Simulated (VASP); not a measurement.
A run of VASP 6.6.1 is set up as follows.

File INCAR:

```
SYSTEM = Al2In3
  ALGO = Normal
  EDIFF = 1E-6
  ENCUT = 500
  GGA = PE
  GGA_COMPAT = .FALSE.
  ISIF = 2
  ISMEAR = 0
  LASPH = .TRUE.
  LCHARG = .TRUE.
  LELF = .TRUE.
  LREAL = .FALSE.
  LVHAR = .TRUE.
  LWAVE = .FALSE.
  NBANDS = 30
  NELM = 120
  PREC = Accurate
  SIGMA = 0.2
```

KPOINTS

```
k-points
0
G
  4 4 2
  0 0 0
```

Contents of POSCAR:

```
Al2In3
1.0
    3.9990573253      0.0000000000      0.0000000000
    0.0000000000      3.9990573253      0.0000000000
    0.0000000000      0.0000000000      8.1791645480
Al In
2 3
Direct
    0.0000000000      0.0000000000      0.6569753937
    0.0000000000      0.0000000000      0.3430246063
    0.0000000000      0.0000000000      0.0000000000
    0.5000000000      0.5000000000      0.7819416498
    0.5000000000      0.5000000000      0.2180583502
```

Potentials or basis: VASP PAW PBE potentials, release 64 (Al, In_d).

The run is started by

```bash
$ cat potpaw_PBE.64/Al/POTCAR potpaw_PBE.64/In_d/POTCAR > POTCAR
$ mpirun -np 1 vasp_std > vasp.out
```

Q: Estimate the largest force.

A: 0.017 eV/Å.

Q: Estimate the band gap on the k mesh.

A: Zero (an odd number of electrons rules out a gap without spin polarisation).

Q: Predict the pressure.

A: -0.6 GPa.

Stress tensor (GPa, compression positive):
```
-0.82  0.00  0.00
 0.00 -0.82  0.00
 0.00  0.00 -0.18
```

Caveat: the k points lie up to 0.39 Å⁻¹ apart, too coarse for converged energies and pressures of a metal; spin-orbit coupling is left out, which moves the levels of the heavy elements.

Time and hardware: the PBE single point behind this (5 atoms in its input) needed 73 s on one MPI rank of Intel Xeon 8481C. The host was shared with other jobs.
